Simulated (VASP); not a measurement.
# CsCl (Fm-3m) in VASP: further runs, part 2 of 2

VASP 6.6.1. The steps go on from the part before.

## Step 4: Electric field gradients, LDA (45.84 Å³/atom)

This run uses another cell than the first one, of 45.84 Å³/atom.

Contents of INCAR:

```
SYSTEM = CsCl
  PREC = Accurate
  ENCUT = 400
  EDIFF = 1E-8
  ISMEAR = -1
  SIGMA = 0.02
  LREAL = .False.
  LASPH = .True.
  NELM = 120
  ALGO = Normal
  ISIF = 2
  LWAVE = .False.
  LCHARG = .False.
  LEFG = .True.
  NBANDS = 15
  GGA_COMPAT = .False.
```

Contents of KPOINTS:

```
regular mesh
0
Gamma
  6 6 6
  0 0 0
```

Contents of POSCAR:

```
CsCl
1.0
    0.0000000000      3.5788410067      3.5788410067
    3.5788410067      0.0000000000      3.5788410067
    3.5788410067      3.5788410067      0.0000000000
Cs Cl
1 1
Direct
    0.0000000000      0.0000000000      0.0000000000
    0.5000000000      0.5000000000      0.5000000000
```

Potentials or basis: VASP PAW LDA potentials, release 64 (Cs_sv, Cl).

Launch:

```
$ cat potpaw_LDA.64/Cs_sv/POTCAR potpaw_LDA.64/Cl/POTCAR > POTCAR
$ mpirun -np 1 vasp_std > vasp.out
```

OUTCAR:

```text
SYSTEM = CsCl
   PREC = Accurate
   ENCUT = 400
   EDIFF = 1E-8
   ISMEAR = -1
   LREAL = .False.
   LASPH = .True.
   NELM = 120
   ISIF = 2

 ion  position               nearest neighbor table
   1  0.000  0.000  0.000-
   2  0.500  0.500  0.500-

  LATTYP: Found a face centered cubic cell.
 ALAT       =     7.1576820134

  Lattice vectors:

 A1 = (   0.0000000000,   3.5788410067,   3.5788410067)
 A2 = (   3.5788410067,   0.0000000000,   3.5788410067)
 A3 = (   3.5788410067,   3.5788410067,   0.0000000000)

Analysis of symmetry for initial positions (statically):
=====================================================================
 Subroutine PRICEL returns:
 Original cell was already a primitive cell.

 Routine SETGRP: Setting up the symmetry group for a
 face centered cubic supercell.

[... 464 lines left out ...]
  energy-cutoff  :      400.00
  volume of cell :       91.68
      direct lattice vectors                 reciprocal lattice vectors
     0.000000000  3.578841007  3.578841007    -0.139710034  0.139710034  0.139710034
     3.578841007  0.000000000  3.578841007     0.139710034 -0.139710034  0.139710034
     3.578841007  3.578841007  0.000000000     0.139710034  0.139710034 -0.139710034

 POSITION                                       TOTAL-FORCE (eV/Angst)
 -----------------------------------------------------------------------------------
      0.00000      0.00000      0.00000        -0.000000      0.000000      0.000000
      3.57884      3.57884      3.57884         0.000000     -0.000000     -0.000000
 -----------------------------------------------------------------------------------
    total drift:                                0.000000      0.000000      0.000000

  FREE ENERGIE OF THE ION-ELECTRON SYSTEM (eV)
  ---------------------------------------------------
  free  energy   TOTEN  =        -7.1346629469 eV

  energy  without entropy=       -7.1346629469  energy(sigma->0) =       -7.13466295

 Electric field gradients (V/A^2)
---------------------------------------------------------------------
 ion       V_xx      V_yy      V_zz      V_xy      V_xz      V_yz
---------------------------------------------------------------------
   1      -0.000    -0.000    -0.000     0.000     0.000     0.000
   2       0.000    -0.000     0.000    -0.001    -0.001    -0.001
---------------------------------------------------------------------

 Electric field gradients after diagonalization (V/A^2)
 (convention: |V_zz| > |V_xx| > |V_yy|)
----------------------------------------------------------------------
 ion       V_xx      V_yy      V_zz     asymmetry (V_yy - V_xx)/ V_zz
----------------------------------------------------------------------
   1      -0.000    -0.000     0.000       0.000
   2       0.001     0.001    -0.003       0.000
----------------------------------------------------------------------

           NMR quadrupolar parameters

 Cq : quadrupolar parameter    Cq=e*Q*V_zz/h
 eta: asymmetry parameters     (V_yy - V_xx)/ V_zz
 Q  : nuclear electric quadrupole moment in mb (millibarn)
----------------------------------------------------------------------
 ion       Cq(MHz)       eta       Q (mb)
----------------------------------------------------------------------
   1       0.000       0.000       1.000
   2      -0.000       0.000       1.000
----------------------------------------------------------------------
```

OSZICAR:

```text
N       E                     dE             d eps       ncg     rms          rms(c)
DAV:   1     0.843648668818E+02    0.84365E+02   -0.56840E+03   480   0.742E+02
DAV:   2    -0.421329796396E+00   -0.84786E+02   -0.77157E+02   759   0.141E+02
DAV:   3    -0.752875665328E+01   -0.71074E+01   -0.70756E+01   613   0.453E+01
DAV:   4    -0.760490172421E+01   -0.76145E-01   -0.76132E-01   578   0.587E+00
DAV:   5    -0.760589696764E+01   -0.99524E-03   -0.99523E-03   648   0.677E-01    0.230E+00
DAV:   6    -0.718544943183E+01    0.42045E+00   -0.57716E-01   564   0.365E+00    0.167E+00
DAV:   7    -0.713688458386E+01    0.48565E-01   -0.11099E-01   615   0.159E+00    0.962E-01
DAV:   8    -0.713391544283E+01    0.29691E-02   -0.11223E-02   564   0.616E-01    0.151E-01
DAV:   9    -0.713458089375E+01   -0.66545E-03   -0.23332E-03   585   0.242E-01    0.128E-01
DAV:  10    -0.713465034547E+01   -0.69452E-04   -0.25669E-04   557   0.996E-02    0.147E-02
DAV:  11    -0.713466107665E+01   -0.10731E-04   -0.18368E-05   550   0.245E-02    0.538E-03
DAV:  12    -0.713466326596E+01   -0.21893E-05   -0.59659E-06   529   0.122E-02    0.244E-03
DAV:  13    -0.713466295324E+01    0.31272E-06   -0.63986E-07   613   0.412E-03    0.799E-04
DAV:  14    -0.713466294732E+01    0.59173E-08   -0.12638E-07   571   0.182E-03    0.212E-04
DAV:  15    -0.713466294689E+01    0.43212E-09   -0.18089E-09   387   0.277E-04
   1 F= -.71346629E+01 E0= -.71346629E+01  d E =-.863702E-12
```

It took 16 s on 1 thread of Intel Xeon Platinum 8259CL at 2.50GHz (Skylake/Cascade Lake), shared host; peak memory 0.17 GiB.

Results:

| Item | Value |
| --- | --- |
| Free energy | -7.1347 eV |
| Pressure | -2.2 GPa |
| Band gap on the k mesh | 4.33 eV |
| Largest electric field gradient by atom | zero within the noise of the run |

Caveat: spin-orbit coupling is left out, which moves the levels of the heavy elements.

## Step 5: Electric field gradients, LDA (45.84 Å³/atom)

This run uses another cell than the first one, of 45.84 Å³/atom.

Contents of INCAR:

```
PREC = Accurate
ENCUT = 400
EDIFF = 1E-8
ISMEAR = -1
SIGMA = 0.02
LREAL = False
LASPH = True
NELM = 120
ALGO = Normal
ISIF = 2
LWAVE = False
LCHARG = False
GGA = CA
LEFG = True
NBANDS = 15
GGA_COMPAT = False
```

Contents of KPOINTS:

```
regular mesh
0
Gamma
  6 6 6
```

POSCAR is that of step 4.

Potentials or basis: VASP PAW LDA potentials, release 64 (Cs_sv, Cl).

Launch:

```
$ cat potpaw_LDA.64/Cs_sv/POTCAR potpaw_LDA.64/Cl/POTCAR > POTCAR
$ mpirun -np 1 vasp_std > vasp.out
```

OUTCAR:

```text
PREC = Accurate
   ENCUT = 400
   EDIFF = 1E-8
   ISMEAR = -1
   LREAL = False
   LASPH = True
   NELM = 120
   ISIF = 2
   GGA = CA

 ion  position               nearest neighbor table
   1  0.000  0.000  0.000-
   2  0.500  0.500  0.500-

  LATTYP: Found a face centered cubic cell.
 ALAT       =     7.1576820134

  Lattice vectors:

 A1 = (   0.0000000000,   3.5788410067,   3.5788410067)
 A2 = (   3.5788410067,   0.0000000000,   3.5788410067)
 A3 = (   3.5788410067,   3.5788410067,   0.0000000000)
[... 486 lines left out ...]

  FREE ENERGIE OF THE ION-ELECTRON SYSTEM (eV)
  ---------------------------------------------------
  free  energy   TOTEN  =        -7.1346629469 eV

  energy  without entropy=       -7.1346629469  energy(sigma->0) =       -7.13466295

 Electric field gradients (V/A^2)
---------------------------------------------------------------------
 ion       V_xx      V_yy      V_zz      V_xy      V_xz      V_yz
---------------------------------------------------------------------
   1      -0.000    -0.000    -0.000     0.000     0.000     0.000
   2       0.000    -0.000     0.000    -0.001    -0.001    -0.001
---------------------------------------------------------------------

 Electric field gradients after diagonalization (V/A^2)
 (convention: |V_zz| > |V_xx| > |V_yy|)
----------------------------------------------------------------------
 ion       V_xx      V_yy      V_zz     asymmetry (V_yy - V_xx)/ V_zz
----------------------------------------------------------------------
   1      -0.000    -0.000     0.000       0.000
   2       0.001     0.001    -0.003       0.000
----------------------------------------------------------------------

           NMR quadrupolar parameters

 Cq : quadrupolar parameter    Cq=e*Q*V_zz/h
 eta: asymmetry parameters     (V_yy - V_xx)/ V_zz
 Q  : nuclear electric quadrupole moment in mb (millibarn)
----------------------------------------------------------------------
 ion       Cq(MHz)       eta       Q (mb)
----------------------------------------------------------------------
   1       0.000       0.000       1.000
   2      -0.000       0.000       1.000
----------------------------------------------------------------------
```

OSZICAR:

```text
N       E                     dE             d eps       ncg     rms          rms(c)
DAV:   1     0.843648668818E+02    0.84365E+02   -0.56840E+03   480   0.742E+02
DAV:   2    -0.421329796396E+00   -0.84786E+02   -0.77157E+02   759   0.141E+02
DAV:   3    -0.752875665328E+01   -0.71074E+01   -0.70756E+01   613   0.453E+01
DAV:   4    -0.760490172421E+01   -0.76145E-01   -0.76132E-01   578   0.587E+00
DAV:   5    -0.760589696764E+01   -0.99524E-03   -0.99523E-03   648   0.677E-01    0.230E+00
DAV:   6    -0.718544943183E+01    0.42045E+00   -0.57716E-01   564   0.365E+00    0.167E+00
DAV:   7    -0.713688458386E+01    0.48565E-01   -0.11099E-01   615   0.159E+00    0.962E-01
DAV:   8    -0.713391544283E+01    0.29691E-02   -0.11223E-02   564   0.616E-01    0.151E-01
DAV:   9    -0.713458089375E+01   -0.66545E-03   -0.23332E-03   585   0.242E-01    0.128E-01
DAV:  10    -0.713465034547E+01   -0.69452E-04   -0.25669E-04   557   0.996E-02    0.147E-02
DAV:  11    -0.713466107665E+01   -0.10731E-04   -0.18368E-05   550   0.245E-02    0.538E-03
DAV:  12    -0.713466326596E+01   -0.21893E-05   -0.59659E-06   529   0.122E-02    0.244E-03
DAV:  13    -0.713466295324E+01    0.31272E-06   -0.63986E-07   613   0.412E-03    0.799E-04
DAV:  14    -0.713466294732E+01    0.59173E-08   -0.12638E-07   571   0.182E-03    0.212E-04
DAV:  15    -0.713466294689E+01    0.43212E-09   -0.18089E-09   387   0.277E-04
   1 F= -.71346629E+01 E0= -.71346629E+01  d E =-.863702E-12
```

Run time: 15 s. Hardware: 1 thread of Intel Xeon Platinum 8259CL at 2.50GHz (Skylake/Cascade Lake), shared host; peak memory 0.17 GiB.

What came out:

* Free energy: -7.1347 eV
* Pressure: -2.2 GPa
* Band gap on the k mesh: 4.33 eV
* Largest electric field gradient by atom: zero within the noise of the run

Levels at points of the mesh, in eV from the valence-band top:
| k point | band 6 | band 7 | band 8 | band 9 | band 10 | band 11 |
| --- | --- | --- | --- | --- | --- | --- |
| (0.00, 0.00, 0.00) | 0.00 | 0.00 | 0.00 | 4.33 | 6.76 | 6.76 |
| (0.50, 0.00, 0.00) | -0.61 | -0.31 | -0.31 | 6.49 | 7.18 | 8.33 |
| (0.50, 0.50, 0.00) | -0.05 | 0.00 | 0.00 | 5.25 | 6.83 | 8.46 |

Caveat: spin-orbit coupling is left out, which moves the levels of the heavy elements.
